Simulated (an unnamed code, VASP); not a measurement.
**Two plane-wave programs on NaI**

INCAR

```
PREC = Accurate ; ENCUT = 500
EDIFF = 1E-6 ; ISMEAR = 0
SIGMA = 0.05 ; LREAL = F
LASPH = T ; NELM = 120
ALGO = Normal ; ISIF = 2
LWAVE = F ; LCHARG = F
GGA = PE ; NBANDS = 14
GGA_COMPAT = F
```

Contents of KPOINTS:

```
Automatic mesh
0
Gamma
  6 6 6
```

The input POSCAR:

```
NaI
1.0
    0.0000000000      3.2364000000      3.2364000000
    2.7509400000      0.0000000000      3.2364000000
    2.7509400000      3.2364000000      0.0000000000
Na I
1 1
Direct
    0.0000000000      0.0000000000      0.0000000000
    0.5000000000      0.5000000000      0.5000000000
```

Input for the unnamed code:

```yaml
crystal:
  lattice:
    - [0.0, 3.2364, 3.2364]
    - [2.75094, 0.0, 3.2364]
    - [2.75094, 3.2364, 0.0]
  atoms:
    - { symbol: Na, position: [0.0, 0.0, 0.0] }
    - { symbol: I, position: [0.5, 0.5, 0.5] }
basis:
  ecutwfc: 420
kpoints:
  mp_grid: { grid: [6, 6, 6] }
hamiltonian:
  xc: pbe
scf:
  occupations: { method: gaussian, width: 0.05 }
output:
  forces: true
  stress: true
  eigenvalues: true
```

Change from the starting cell: strain -0.1500 x Voigt [1, 0, 0, 0, 0, 0], atoms carried along.

Alike in both runs: task single point; functional PBE; k mesh 6 × 6 × 6; occupations gaussian, width 0.05 eV; no spin polarisation.

```csv
,VASP,unnamed code
version,VASP 6.6.1,unnamed code
potentials or method,"VASP PAW PBE potentials, release 64 (Na_pv, I)","scalar-relativistic, plane waves, PAW"
plane-wave cutoff (eV),500,420
valence electrons in the cell,14,26
```

|  | VASP | unnamed code | unnamed code less VASP |
| --- | --- | --- | --- |
| gap on the k mesh at the Fermi level (eV) | 4.08 | 4.08 | +0.005 |
| least direct gap on the mesh (eV) | 4.08 | 4.08 | +0.005 |
| pressure (GPa) | 6.4 | 6.4 | -0.04 |
| traceless stress, the component that is largest in VASP (GPa) | 8.32 | 8.25 | -0.063 |

With one functional, cell and mesh, what is left measures potentials, basis and numerics. VASP's potentials hold 14 valence electrons a cell and the unnamed code's 26, so a difference there can come from the potentials and not from the codes.

Neither program's run includes spin-orbit coupling.

How long it took:

|  | unnamed code | VASP |
| --- | --- | --- |
| wall time | 1.7 s | not given |
| run on | 1 thread | 1 core |
| processor | Arm Neoverse V2 | Intel Xeon 8259CL |
| launch command | `dft run input.yaml --threads 1 --pin off --max-ram 2560MiB --backend cpu --events-out ev --progress --plain --runs-dir out` | `mpirun -np 1 vasp_std > vasp.out` |

Each time is that of a single run on a host shared with other jobs, which can slow it. A run may also have computed things that aren't shown. The unnamed code was a development build. These times show the scale of the cost.
